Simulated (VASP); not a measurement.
**Cs2As: single point with PBEsol**

Crystal: Cs2As.

```
Cs As
1.0
     0.00000    4.21204    4.21204
     4.21204    0.00000    4.21204
     4.21204    4.21204    0.00000
Cs As
2 1
Direct
  0.25000 0.25000 0.25000
  0.75000 0.75000 0.75000
  0.00000 0.00000 0.00000
```

```
Program                : VASP 6.6.1
Task                   : single point
Functional             : PBEsol
Potentials or basis    : VASP PAW PBE potentials, release 64 (Cs_sv, As)
Cutoff                 : 500 eV
k mesh                 : 4 × 4 × 4
Occupations            : fermi-dirac, width 0.0902 eV
Spin                   : no spin polarisation
Dipole correction      : no
Further INCAR settings : ALGO = Normal; EDIFF = 1e-06; NBANDS = 18
```

| Quantity | Value |
| --- | --- |
| Pressure | 0.1 GPa |
| Band gap on the k mesh | zero (an odd number of electrons rules out a gap without spin polarisation) |

Levels at points of the mesh, in eV from the Fermi level:
| k point | band 8 | band 9 | band 10 | band 11 | band 12 | band 13 | band 14 | band 15 | band 16 | band 17 |
| --- | --- | --- | --- | --- | --- | --- | --- | --- | --- | --- |
| (0.00, 0.00, 0.00) | -8.42 | -8.42 | -0.58 | -0.58 | -0.58 | 1.35 | 2.74 | 2.74 | 5.25 | 5.25 |
| (0.50, 0.00, 0.00) | -8.69 | -7.80 | -0.37 | -0.18 | -0.18 | 2.96 | 3.71 | 3.71 | 3.91 | 5.04 |
| (0.50, 0.50, 0.00) | -8.26 | -7.90 | -0.86 | 0.15 | 0.15 | 2.00 | 3.19 | 3.59 | 4.90 | 5.30 |

Run time: 31 s on 1 thread of Intel Xeon 8481C, on a shared host, peak memory 0.31 GiB.

Caveat: the PAW data sets were made with another functional, which shifts forces and pressure a little; spin-orbit coupling is left out, which moves the levels of the heavy elements.
